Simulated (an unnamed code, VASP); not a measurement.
One calculation of TaSeO, two programs

```
Ta Se O
1.0
     4.30615    0.00000    0.00000
    -2.15307    3.72924    0.00000
     0.00000    0.00000   23.80000
Ta Se O
1 1 1
Direct
  0.00000 0.00000 0.29412
  0.66667 0.33333 0.29412
  0.33333 0.66667 0.29412
```

Alike in both runs: functional PBE; k mesh 12 × 12 × 1; occupations gaussian, width 0.1 eV; collinear spin.

The unnamed code relaxed the structure, and its values are those at the end. VASP's run is a single point on that final structure, the one shown.

|  | VASP | unnamed code |
| --- | --- | --- |
| version | VASP 6.6.1 | unnamed code |
| potentials or method | VASP PAW PBE potentials, release 64 (Ta_pv, Se, O) | scalar-relativistic, plane waves, PAW |
| plane-wave cutoff (eV) | 520 | 420 |
| valence electrons in the cell | 23 | 35 |

|  | VASP | unnamed code | unnamed code less VASP |
| --- | --- | --- | --- |
| gap on the k mesh at the Fermi level (eV) | none | none | - |
| net moment per atom (μB) | 0.37 | 0.37 | -0.002 |
| size of the moment on the site where the two differ most (μB) | 0.79 | 0.59 | -0.193 |

Site moments also hang on the region over which each program counts them. A gap of «none» marks a metal or a gap that the smearing closes. The functional is the same, so the differences come from potentials, cutoffs and numerics. VASP's potentials hold 23 valence electrons a cell and the unnamed code's 35, so a difference there can come from the potentials and not from the codes.

Spin-orbit coupling is off throughout.

Time and hardware:

|  | unnamed code | VASP |
| --- | --- | --- |
| wall time | 138 s | not given |
| run on | 1 thread | 1 core |
| processor | Arm Neoverse V1 | Intel Xeon 8259CL |
| launch command | `dft run input.yaml --threads 1 --pin off --max-ram 2048MiB --backend cpu --events-out ev --progress --plain --runs-dir out` | `mpirun -np 1 vasp_std > vasp.out` |

Each time is that of a single run on a shared host, so it is rough. The unnamed code's time covers its whole relaxation, of 3 steps. The unnamed code was a development build. These times show the scale of the cost.
